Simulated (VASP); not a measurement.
Input of a VASP 6.6.1 run:

File INCAR:

```
SYSTEM = In2O3
PREC     = Accurate       ! precision mode
ENCUT    = 520            ! plane-wave cutoff, eV
EDIFF    = 1E-6           ! SCF threshold, eV
ISMEAR   = 0              ! smearing method
SIGMA    = 0.1            ! smearing width, eV
LREAL    = .FALSE.        ! projectors in reciprocal space
LASPH    = .TRUE.         ! aspherical terms in the spheres
NELM     = 100            ! most SCF steps
ALGO     = Normal         ! electronic algorithm
ISIF     = 2              ! what is computed and relaxed
LWAVE    = .FALSE.        ! write WAVECAR
LCHARG   = .TRUE.         ! write CHGCAR
GGA      = PE             ! functional
LELF     = .TRUE.         ! ELF
LVHAR    = .TRUE.       
NBANDS   = 55             ! bands
```

File KPOINTS:

```
regular mesh
0
G
  3 3 3
  0 0 0
```

POSCAR

```
In2O3
1.0
    2.7749830000      4.8038810000     -0.0051250000
   -2.7690670000      4.8004650000     -0.0347710000
    0.0241600000     -3.2217520000      4.8796830000
In O
4 6
Direct
    0.3424590311      0.3558554410      0.0744026922
    0.1664080319      0.1384418085      0.4449993168
    0.6391551366      0.6247389730      0.9222034441
    0.8703213722      0.8445367224      0.5633590919
    0.5490191775      0.9561739954      0.7576975491
    0.2388092894      0.5656098174      0.7522666363
    0.9684169946      0.2319722165      0.7367927472
    0.4750135141      0.0122403349      0.2369570017
    0.7371905503      0.4503580534      0.2528716520
    0.0405356726      0.7697559278      0.2386148708
```

Potentials or basis: VASP PAW PBE potentials, release 64 (In_d, O).

The run is started by

```bash
$ cat potpaw_PBE.64/In_d/POTCAR potpaw_PBE.64/O/POTCAR > POTCAR
$ mpirun -np 1 vasp_std > vasp.out
```

(1) Estimate the largest force.

(2) Estimate the pressure.

Answers

(1) 1.762 eV/Å.

(2) 5.2 GPa.

Caveat: the k points lie up to 0.46 Å⁻¹ apart; forces of over 1 eV/Å act on the atoms, so gaps and moduli don't describe the material at rest.

Run time: the PBE single point behind this (10 atoms in its input) needed 2 min on one MPI rank of Intel Xeon Platinum 8259CL (Skylake/Cascade Lake). The host was shared with other jobs, which can slow a run.
